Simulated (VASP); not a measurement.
# Ni (Fd-3m) in VASP: notebook, part 2 of 2

VASP 6.6.1. The steps go on from the part before.

## Step 3: Single point, revPBE, collinear spin, ferromagnetic start

This run uses another cell than the first one, of 17.03 Å³/atom.

Contents of INCAR:

```
PREC     = Accurate       # precision mode
ENCUT    = 520            # plane-wave cutoff, eV
EDIFF    = 1E-6           # SCF threshold, eV
ISMEAR   = -1             # smearing method
SIGMA    = 0.05           # smearing width, eV
LREAL    = False          # projectors in reciprocal space
LASPH    = True           # aspherical terms in the spheres
NELM     = 150            # most SCF steps
ALGO     = Normal         # electronic algorithm
ISIF     = 2              # what is computed and relaxed
LWAVE    = False          # write WAVECAR
LCHARG   = True           # write CHGCAR
ISPIN    = 2              # spin polarisation
MAGMOM   = -0.854 -0.854  # initial moments
LORBIT   = 11             # projections on sites
LMAXMIX  = 4              # l up to which the mixer works
GGA      = RE             # functional
LELF     = True           # ELF
LVHAR    = True         
NBANDS   = 21             # bands
```

Contents of KPOINTS:

```
regular mesh
0
Gamma
  17 17 17
```

Contents of POSCAR:

```
Ni
1.0
    0.0000000000      2.5729036913      2.5729036913
    2.5729036913      0.0000000000      2.5729036913
    2.5729036913      2.5729036913      0.0000000000
Ni
2
Direct
    0.1250000000      0.1250000000      0.1250000000
    0.8750000000      0.8750000000      0.8750000000
```

Potentials or basis: VASP PAW PBE potentials, release 64 (Ni).

Launch:

```bash
$ cat potpaw_PBE.64/Ni/POTCAR > POTCAR
$ mpirun -np 1 vasp_std > vasp.out
```

OUTCAR:

```text
PREC = Accurate
   ENCUT = 520
   EDIFF = 1E-6
   ISMEAR = -1
   LREAL = False
   LASPH = True
   NELM = 150
   ISIF = 2
   ISPIN = 2
   LORBIT = 11
   GGA = RE

 ion  position               nearest neighbor table
   1  0.125  0.125  0.125-   2 2.23   2 2.23   2 2.23   2 2.23
   2  0.875  0.875  0.875-   1 2.23   1 2.23   1 2.23   1 2.23

  LATTYP: Found a face centered cubic cell.
 ALAT       =     5.1458073826

  Lattice vectors:

 A1 = (   0.0000000000,   2.5729036913,   2.5729036913)
 A2 = (   2.5729036913,   0.0000000000,   2.5729036913)
 A3 = (   2.5729036913,   2.5729036913,   0.0000000000)

Analysis of symmetry for initial positions (statically):
=====================================================================
 Subroutine PRICEL returns:
 Original cell was already a primitive cell.

 Routine SETGRP: Setting up the symmetry group for a
 face centered cubic supercell.

 Subroutine GETGRP returns: Found 48 space group operations
 (whereof 12 operations were pure point group operations)
 out of a pool of 48 trial point group operations.

The static configuration has the point symmetry D_3d.
 The point group associated with its full space group is O_h .

Analysis of symmetry for dynamics (positions and initial velocities):
=====================================================================
 Subroutine PRICEL returns:
 Original cell was already a primitive cell.

 Routine SETGRP: Setting up the symmetry group for a
 face centered cubic supercell.

 Subroutine GETGRP returns: Found 48 space group operations
 (whereof 12 operations were pure point group operations)
 out of a pool of 48 trial point group operations.

The dynamic configuration has the point symmetry D_3d.
 The point group associated with its full space group is O_h .

Analysis of structural, dynamic, and magnetic symmetry:
=====================================================================
 Subroutine PRICEL returns:
 Original cell was already a primitive cell.
[... 150 lines left out ...]
  ext. energy  EPLUGINS =         0.00000000
  ---------------------------------------------------
  free energy    TOTEN  =        -7.84168242 eV

  energy without entropy =       -7.81086806  energy(sigma->0) =       -7.82627524

 E-fermi :   4.5482     XC(G=0): -10.4254

 val. band max:        4.5470019574   @ k =  -0.4706   0.1176   0.0588
 cond. band min:       4.5494954365   @ k =   0.2353   0.1176   0.0588
 fundamental gap:      0.0024934791
 Fermi energy:         4.5481509464

 spin component 1

 k-point     1 :       0.0000    0.0000    0.0000
  band No.  band energies     occupation
      1      -1.8697      1.00000
      2       2.2032      1.00000
      3       2.2032      1.00000
      4       2.2511      1.00000
      5       2.2512      1.00000
      6       2.2512      1.00000
[... 565 lines left out ...]
     20      21.0951      0.00000
     21      21.4365      0.00000

 [... further k-points ...]

 spin component 2

 k-point     1 :       0.0000    0.0000    0.0000
  band No.  band energies     occupation
      1      -1.8463      1.00000
      2       1.4676      1.00000
      3       1.4676      1.00000
      4       1.4826      1.00000
      5       1.4826      1.00000
      6       1.4826      1.00000
[... 565 lines left out ...]
     20      21.0540      0.00000
     21      21.4481      0.00000

 [... further k-points ...]

------------------------ aborting loop because EDIFF is reached ----------------------------------------

  FORCE on cell =-STRESS in cart. coord.  units (eV):
  Direction    XX          YY          ZZ          XY          YZ          ZX
  --------------------------------------------------------------------------------------
  -------------------------------------------------------------------------------------
  Total        0.0174312      0.0174312      0.0174312      0.0000000      0.0000000      0.0000000
  in kB        0.8198575      0.8198575      0.8198575      0.0000000      0.0000000      0.0000000
  external PRESSURE =       0.8198575 kB  Pullay stress =       0.0000000 kB

 VOLUME and BASIS-vectors are now :
 -----------------------------------------------------------------------------
  energy-cutoff  :      520.00
  volume of cell :       34.06
      direct lattice vectors                 reciprocal lattice vectors
     0.000000000  2.572903691  2.572903691    -0.194332964  0.194332964  0.194332964
     2.572903691  0.000000000  2.572903691     0.194332964 -0.194332964  0.194332964
     2.572903691  2.572903691  0.000000000     0.194332964  0.194332964 -0.194332964

 POSITION                                       TOTAL-FORCE (eV/Angst)
 -----------------------------------------------------------------------------------
      0.64323      0.64323      0.64323         0.000000     -0.000000      0.000000
      4.50258      4.50258      4.50258        -0.000000      0.000000      0.000000
 -----------------------------------------------------------------------------------
    total drift:                                0.000000      0.000000     -0.000000

  FREE ENERGIE OF THE ION-ELECTRON SYSTEM (eV)
  ---------------------------------------------------
  free  energy   TOTEN  =        -7.8416824235 eV

  energy  without entropy=       -7.8108680627  energy(sigma->0) =       -7.82627524

 total charge

# of ion       s       p       d       tot
------------------------------------------
    1        0.530   0.326   8.322   9.178
    2        0.530   0.326   8.322   9.178
--------------------------------------------------
tot          1.059   0.652  16.644  18.355

 magnetization (x)

# of ion       s       p       d       tot
------------------------------------------
    1        0.014   0.018  -0.837  -0.805
    2        0.014   0.018  -0.837  -0.805
--------------------------------------------------
tot          0.029   0.036  -1.674  -1.609
```

OSZICAR:

```text
N       E                     dE             d eps       ncg     rms          rms(c)
DAV:   1     0.103526746489E+03    0.10353E+03   -0.87777E+03 14132   0.118E+03
DAV:   2    -0.326767179836E+01   -0.10679E+03   -0.97880E+02 14045   0.220E+02
DAV:   3    -0.900053502763E+01   -0.57329E+01   -0.55267E+01 15981   0.612E+01
DAV:   4    -0.907462165978E+01   -0.74087E-01   -0.74041E-01 15621   0.680E+00
DAV:   5    -0.907653124430E+01   -0.19096E-02   -0.19095E-02 16061   0.104E+00    0.112E+01
DAV:   6    -0.893443498355E+01    0.14210E+00   -0.10265E+01 15985   0.531E+01    0.114E+01
DAV:   7    -0.784852317275E+01    0.10859E+01   -0.36049E+00 16085   0.266E+01    0.236E+00
DAV:   8    -0.784697368834E+01    0.15495E-02   -0.30752E-02 16108   0.147E+00    0.134E+00
DAV:   9    -0.784203949876E+01    0.49342E-02   -0.38679E-03 18591   0.768E-01    0.393E-01
DAV:  10    -0.784160184173E+01    0.43766E-03   -0.10014E-03 18247   0.376E-01    0.100E-01
DAV:  11    -0.784169072457E+01   -0.88883E-04   -0.20866E-04 17772   0.138E-01    0.623E-02
DAV:  12    -0.784168826718E+01    0.24574E-05   -0.13175E-05 14971   0.332E-02    0.280E-02
DAV:  13    -0.784168334093E+01    0.49263E-05   -0.35535E-06 16274   0.207E-02    0.827E-03
DAV:  14    -0.784168242353E+01    0.91740E-06   -0.46653E-07  7820   0.756E-03
   1 F= -.78416824E+01 E0= -.78262752E+01  d E =-.308144E-01  mag=    -1.5906
```

stdout:

```text
POSCAR found type information on POSCAR Ni
 POSCAR found :  1 types and       2 ions
 scaLAPACK will be used
 -----------------------------------------------------------------------------
|                                                                             |
|                                                                             |
|     You enforced a specific xc type in the INCAR file but a different       |
|     I HOPE YOU KNOW WHAT YOU ARE DOING!                                     |
|                                                                             |
 -----------------------------------------------------------------------------

 LDA part: xc-table for (Slater+PW92), standard interpolation
 POSCAR, INCAR and KPOINTS ok, starting setup
 FFT: planning ... GRIDC
 FFT: planning ... GRID_SOFT
 FFT: planning ... GRID
 WAVECAR not read
 entering main loop
```

Run time: 5.7 min. Hardware: 1 thread of Oxide Virtual Turin-like, shared host; peak memory 0.25 GiB.

Results:

| Item | Value |
| --- | --- |
| Free energy | -7.8417 eV |
| Pressure | 0.1 GPa |
| Net moment | -1.59 μB per cell |
| Site moments | Ni -0.81 μB |
| Valence electrons inside the program's atomic spheres | Ni 9.18 |

Caveat: the PAW data sets were made with another functional, which shifts forces and pressure a little.
